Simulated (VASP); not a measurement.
# GeAs4 (P3m1) in VASP: single point with PBE

Aim: the single point of GeAs4 with PBE.

Everything below comes from runs of VASP 6.6.1. Logs are shortened: lines on timing, memory, paths and dates and some standing lists are left out, and cuts for length are marked.

### 1 The cell of the first run

The structure is trigonal, space group P3m1 (No. 156). The conventional cell has a = 4.417 Å, b = 4.417 Å, c = 7.560 Å, α = 90.00°, β = 90.00°, γ = 120.00°. Within 3.3 Å of Ge (site symmetry 3m) lie 4 As at 2.47 to 2.63 Å. As (site symmetry 3m) has 1 As at 2.44 Å and 3 Ge at 2.63 Å within 3.2 Å. Within 3.3 Å of As (site symmetry 3m) lie 1 Ge at 2.47 Å and 6 As at 2.74 to 3.23 Å. As (site symmetry 3m) has 7 As at 2.44 to 3.23 Å within 3.3 Å. As (site symmetry 3m) has 6 As at 2.73 to 2.74 Å within 3.6 Å.

The cell was generated, and may not be a known phase.

### 2 Single point, PBE

The input, INCAR:

```
SYSTEM = GeAs4
PREC = Accurate
ENCUT = 500
EDIFF = 1E-6
ISMEAR = 0
SIGMA = 0.2
LREAL = .FALSE.
LASPH = .TRUE.
NELM = 120
ALGO = Normal
ISIF = 2
LWAVE = .FALSE.
LCHARG = .TRUE.
GGA = PE
LELF = .TRUE.
LVHAR = .TRUE.
NBANDS = 25
GGA_COMPAT = .FALSE.
```

The input, KPOINTS:

```
Automatic mesh
0
G
  5 5 2
  0 0 0
```

The input, POSCAR:

```
GeAs4
1.0
    4.4166455043     -0.0000000030      0.0000000000
   -2.2083227495      3.8249272078      0.0000000000
    0.0000000000      0.0000000000      7.5595539712
Ge As
1 4
Direct
    0.6666666667      0.3333333333      0.4646859019
    0.3333333333      0.6666666667      0.5524577482
    0.6666666667      0.3333333333      0.1378401589
    0.3333333333      0.6666666667      0.8748600987
    0.0000000000      0.0000000000      0.0049565723
```

Potentials or basis: VASP PAW PBE potentials, release 64 (Ge_d, As).

Started as:

```console
> cat potpaw_PBE.64/Ge_d/POTCAR potpaw_PBE.64/As/POTCAR > POTCAR
> mpirun -np 1 vasp_std > vasp.out
```

OUTCAR:

```text
SYSTEM = GeAs4
   PREC = Accurate
   ENCUT = 500
   EDIFF = 1E-6
   ISMEAR = 0
   LREAL = .FALSE.
   LASPH = .TRUE.
   NELM = 120
   ISIF = 2
   GGA = PE

 ion  position               nearest neighbor table
   1  0.667  0.333  0.465-   3 2.47   2 2.63   2 2.63   2 2.63
   2  0.333  0.667  0.552-   4 2.44   1 2.63   1 2.63   1 2.63
   3  0.667  0.333  0.138-   1 2.47   5 2.74   5 2.74   5 2.74
   4  0.333  0.667  0.875-   2 2.44   5 2.73   5 2.73   5 2.73
   5  0.000  0.000  0.005-   4 2.73   4 2.73   4 2.73   3 2.74   3 2.74   3 2.74

  LATTYP: Found a hexagonal cell.
 ALAT       =     4.4166455043
 C/A-ratio  =     1.7116053267

  Lattice vectors:

 A1 = (   4.4166455043,  -0.0000000030,   0.0000000000)
 A2 = (  -2.2083227495,   3.8249272078,   0.0000000000)
 A3 = (   0.0000000000,   0.0000000000,   7.5595539712)

Analysis of symmetry for initial positions (statically):
=====================================================================
 Subroutine PRICEL returns:
 Original cell was already a primitive cell.

 Routine SETGRP: Setting up the symmetry group for a
 hexagonal supercell.

 Subroutine GETGRP returns: Found  6 space group operations
 (whereof  6 operations were pure point group operations)
 out of a pool of 24 trial point group operations.

The static configuration has the point symmetry C_3v.

Analysis of symmetry for dynamics (positions and initial velocities):
=====================================================================
 Subroutine PRICEL returns:
 Original cell was already a primitive cell.

 Routine SETGRP: Setting up the symmetry group for a
 hexagonal supercell.

 Subroutine GETGRP returns: Found  6 space group operations
 (whereof  6 operations were pure point group operations)
 out of a pool of 24 trial point group operations.

The dynamic configuration has the point symmetry C_3v.

 Subroutine INISYM returns: Found  6 space group operations
 (whereof  6 operations are pure point group operations),
 and found     1 'primitive' translations

----------------------------------------------------------------------------------------

                                     Primitive cell

  volume of cell :     127.7062

  direct lattice vectors                    reciprocal lattice vectors
     4.416645504 -0.000000003  0.000000000     0.226416179  0.130721442  0.000000000
    -2.208322750  3.824927208  0.000000000     0.000000000  0.261442884  0.000000000
     0.000000000  0.000000000  7.559553971     0.000000000  0.000000000  0.132282937

  length of vectors
     4.416645504  4.416645504  7.559553971     0.261442884  0.261442884  0.132282937

  position of ions in fractional coordinates (direct lattice)
     0.666666667  0.333333333  0.464685902
     0.333333333  0.666666667  0.552457748
     0.666666667  0.333333333  0.137840159
     0.333333333  0.666666667  0.874860099
     0.000000000  0.000000000  0.004956572

  ion indices of the primitive-cell ions
   primitive index   ion index
                 1           1
                 2           2
                 3           3
                 4           4
                 5           5

----------------------------------------------------------------------------------------

 KPOINTS: Automatic mesh

Automatic generation of k-mesh.
 Grid dimensions read from file:
 generate k-points for:    5    5    2

 Generating k-lattice:

  Cartesian coordinates                     Fractional coordinates (reciprocal lattice)
     0.045283236  0.026144288  0.000000000     0.200000000  0.000000000  0.000000000
     0.000000000  0.052288577  0.000000000     0.000000000  0.200000000  0.000000000
     0.000000000  0.000000000  0.066141468     0.000000000  0.000000000  0.500000000

  Length of vectors
     0.052288577  0.052288577  0.066141468

  Shift w.r.t. Gamma in fractional coordinates (k-lattice)
     0.000000000  0.000000000  0.000000000

 Subroutine IBZKPT returns following result:
 ===========================================

 Found     10 irreducible k-points:

 Following reciprocal coordinates:
            Coordinates               Weight
  0.000000  0.000000  0.000000      1.000000
  0.200000 -0.000000  0.000000      6.000000
  0.400000  0.000000  0.000000      6.000000
  0.200000  0.200000  0.000000      6.000000
  0.400000  0.200000  0.000000      6.000000
  0.000000  0.000000  0.500000      1.000000
  0.200000 -0.000000  0.500000      6.000000
  0.400000  0.000000  0.500000      6.000000
  0.200000  0.200000  0.500000      6.000000
  0.400000  0.200000  0.500000      6.000000
   k-points           NKPTS =     10   k-points in BZ     NKDIM =     10   number of bands    NBANDS=     25
   number of dos      NEDOS =    301   number of ions     NIONS =      5
   total plane-waves  NPLWV =  57344
   dimension x,y,z NGX =    32 NGY =   32 NGZ =   56
   dimension x,y,z NGXF=    64 NGYF=   64 NGZF=  112
   ions per type =               1   4
   NGX,Y,Z   is equivalent  to a cutoff of  12.05, 12.05, 12.32 a.u.
   NGXF,Y,Z  is equivalent  to a cutoff of  24.09, 24.09, 24.63 a.u.
 SYSTEM =  GeAs4
   PREC   = accura    normal or accurate (medium, high low for compatibility)
   ISTART =      0    job   : 0-new  1-cont  2-samecut
   ICHARG =      2    charge: 1-file 2-atom 10-const
   ISPIN  =      1    spin polarized calculation?
   LNONCOLLINEAR =      F non collinear calculations
   LSORBIT =      F    spin-orbit coupling
   LASPH  =      T    aspherical Exc in radial PAW
   ENCUT  =  500.0 eV  36.75 Ry    6.06 a.u.   8.05  8.05 13.78*2*pi/ulx,y,z
   NELM   =    120;   NELMIN=  2; NELMDL= -5     # of ELM steps
   EDIFF  = 0.1E-05   stopping-criterion for ELM
   LREAL  =      F    real-space projection
   EDIFFG = 0.1E-04   stopping-criterion for IOM
   NSW    =      0    number of steps for IOM
   IBRION =     -1    ionic relax: 0-MD 1-quasi-New 2-CG
   NFREE  =      0    steps in history (QN), initial steepest desc. (CG)
   ISIF   =      2    stress and relaxation
   ISYM   =      2    0-nonsym 1-usesym 2-fastsym
   POTIM  = 0.5000    time-step for ionic-motion
   TEBEG  =    0.0;   TEEND  =   0.0 temperature during run
   PSTRESS=    0.0 pullay stress
   NELECT =      34.0000    total number of electrons
   NUPDOWN=      -1.0000    fix difference up-down
   EMIN   =  10.00;   EMAX   =-10.00  energy-range for DOS
   EFERMI =   0.00;   METHOD = LEGACY
   ISMEAR =     0;   SIGMA  =   0.20  broadening in eV -4-tet -1-fermi 0-gaus
   EFERMI_NEDOS =   21; number of points for ismear=-14 and -15
   IALGO  =     38    algorithm
   IMIX   =      4    mixing-type and parameters
     AMIX     =   0.40;   BMIX     =  1.00
     AMIX_MAG =   1.60;   BMIX_MAG =  1.00
  volume/ion in A,a.u.               =      25.54       172.36
  Fermi-wavevector in a.u.,A,eV,Ry     =   1.053167  1.990197 15.091043  1.109160
  Thomas-Fermi vector in A             =   2.188278
   LORBIT       =      0    0 simple, 1 ext, 2 COOP (PROOUT), +10 PAW based schemes
   GGA     = PE    functional components
   LHFCALC =     F    Hartree Fock is set to
   AEXX    =    0.0000 exact exchange contribution
   IVDW    =     0    specifies the selected vdW correction
   LEPSILON=     F    determine dielectric tensor
   LRPA    =     F    only Hartree local field effects (RPA)
 non-spin polarized calculation
 Gauss-broadening in eV      SIGMA  =   0.20
  energy-cutoff  :      500.00
  volume of cell :      127.71
 maximum number of plane-waves:      3252
   NGX = 17   NGY = 17   NGZ = 27

 number of electron      33.9999991 magnetization

 Free energy of the ion-electron system (eV)
  ---------------------------------------------------
  ext. energy  EPLUGINS =         0.00000000
  ---------------------------------------------------
  free energy    TOTEN  =       -21.90285588 eV

  energy without entropy =      -21.86540585  energy(sigma->0) =      -21.88413087

 E-fermi :   3.6041     XC(G=0):  -9.1252

 val. band max:        3.3672871787   @ k =   0.4000   0.0000   0.0000
 cond. band min:       3.7085518419   @ k =   0.2000   0.2000   0.0000
 fundamental gap:      0.3412646632
 Fermi energy:         3.6040968838

 k-point     1 :       0.0000    0.0000    0.0000
  band No.  band energies     occupation
      1     -21.1010      2.00000
      2     -21.1010      2.00000
      3     -21.0682      2.00000
      4     -21.0582      2.00000
      5     -21.0582      2.00000
      6     -10.2035      2.00000
[... 17 lines left out ...]
     24       6.9744      0.00000
     25       7.9709      0.00000

 k-point     2 :       0.2000   -0.0000    0.0000
  band No.  band energies     occupation
      1     -21.1014      2.00000
      2     -21.1001      2.00000
      3     -21.0675      2.00000
      4     -21.0586      2.00000
      5     -21.0583      2.00000
      6      -9.8764      2.00000
[... 17 lines left out ...]
     24       7.4339      0.00000
     25       8.1456      0.00000

 k-point     3 :       0.4000    0.0000    0.0000
  band No.  band energies     occupation
      1     -21.1020      2.00000
      2     -21.0987      2.00000
      3     -21.0664      2.00000
      4     -21.0591      2.00000
      5     -21.0585      2.00000
      6      -8.9969      2.00000
[... 17 lines left out ...]
     24       8.7796      0.00000
     25       8.8599      0.00000

 k-point     4 :       0.2000    0.2000    0.0000
  band No.  band energies     occupation
      1     -21.1017      2.00000
      2     -21.0991      2.00000
      3     -21.0667      2.00000
      4     -21.0589      2.00000
      5     -21.0585      2.00000
      6      -9.2638      2.00000
[... 17 lines left out ...]
     24       7.8847      0.00000
     25       8.7661      0.00000
[... 85 lines left out ...]
 k-point     8 :       0.4000    0.0000    0.5000
  band No.  band energies     occupation
      1     -21.1020      2.00000
      2     -21.0987      2.00000
      3     -21.0664      2.00000
      4     -21.0591      2.00000
      5     -21.0585      2.00000
      6      -8.8528      2.00000
[... 17 lines left out ...]
     24       8.6528      0.00000
     25       8.8449      0.00000

 k-point     9 :       0.2000    0.2000    0.5000
  band No.  band energies     occupation
      1     -21.1017      2.00000
      2     -21.0991      2.00000
      3     -21.0666      2.00000
      4     -21.0589      2.00000
      5     -21.0585      2.00000
      6      -9.0939      2.00000
[... 17 lines left out ...]
     24       8.5597      0.00000
     25       8.8143      0.00000

 k-point    10 :       0.4000    0.2000    0.5000
  band No.  band energies     occupation
      1     -21.1018      2.00000
      2     -21.0986      2.00000
      3     -21.0661      2.00000
      4     -21.0591      2.00000
      5     -21.0587      2.00000
      6      -8.4664      2.00000
[... 17 lines left out ...]
     24       8.1383      0.00000
     25       8.6842      0.00000

------------------------ aborting loop because EDIFF is reached ----------------------------------------

  FORCE on cell =-STRESS in cart. coord.  units (eV):
  Direction    XX          YY          ZZ          XY          YZ          ZX
  --------------------------------------------------------------------------------------
  -------------------------------------------------------------------------------------
  Total        0.1267898      0.1267898      0.3291327      0.0000000      0.0000000     -0.0000000
  in kB        1.5906807      1.5906807      4.1292359      0.0000000      0.0000000     -0.0000000
  external PRESSURE =       2.4368658 kB  Pullay stress =       0.0000000 kB

 VOLUME and BASIS-vectors are now :
 -----------------------------------------------------------------------------
  energy-cutoff  :      500.00
  volume of cell :      127.71
      direct lattice vectors                 reciprocal lattice vectors
     4.416645504 -0.000000003  0.000000000     0.226416179  0.130721442  0.000000000
    -2.208322750  3.824927208  0.000000000     0.000000000  0.261442884  0.000000000
     0.000000000  0.000000000  7.559553971     0.000000000  0.000000000  0.132282937

 POSITION                                       TOTAL-FORCE (eV/Angst)
 -----------------------------------------------------------------------------------
      2.20832      1.27498      3.51282         0.000000      0.000000      0.053918
      0.00000      2.54995      4.17633         0.000000      0.000000     -0.097638
      2.20832      1.27498      1.04201        -0.000000      0.000000     -0.056543
      0.00000      2.54995      6.61355        -0.000000     -0.000000      0.099427
      0.00000      0.00000      0.03747        -0.000000      0.000000      0.000836
 -----------------------------------------------------------------------------------
    total drift:                                0.000002     -0.000002      0.000894

  FREE ENERGIE OF THE ION-ELECTRON SYSTEM (eV)
  ---------------------------------------------------
  free  energy   TOTEN  =       -21.9028558769 eV

  energy  without entropy=      -21.8654058549  energy(sigma->0) =      -21.88413087
```

It took 25 s on 1 thread of Intel Xeon 8481C, shared host; peak memory 0.22 GiB.

Results:

```yaml
Free_energy: -21.9029 eV
Pressure: 0.2 GPa
Largest_force: 0.099 eV/Å
Band_gap_on_the_k_mesh: zero (bands 17 and 18 overlap by 1.59 eV)
```

Forces in eV/Å, atoms in the order of the input:
```
Ge   0.000  0.000  0.054
As   0.000  0.000 -0.098
As   0.000  0.000 -0.057
As   0.000  0.000  0.099
As   0.000  0.000  0.001
```

Levels at points of the mesh, in eV from the Fermi level:
| k point | band 13 | band 14 | band 15 | band 16 | band 17 | band 18 | band 19 | band 20 | band 21 | band 22 |
| --- | --- | --- | --- | --- | --- | --- | --- | --- | --- | --- |
| (0.00, 0.00, 0.00) | -2.54 | -2.54 | -2.37 | -1.66 | -1.05 | -1.05 | -0.31 | 1.69 | 1.69 | 3.33 |
| (0.00, 0.00, 0.50) | -2.21 | -2.05 | -2.05 | -1.67 | -1.67 | -0.79 | -0.66 | 2.17 | 2.17 | 2.43 |

Caveat: the k points lie up to 0.42 Å⁻¹ apart, too coarse for converged energies and pressures of a metal.

The gap in the log of VASP goes by the Fermi energy; the results here count the filled bands.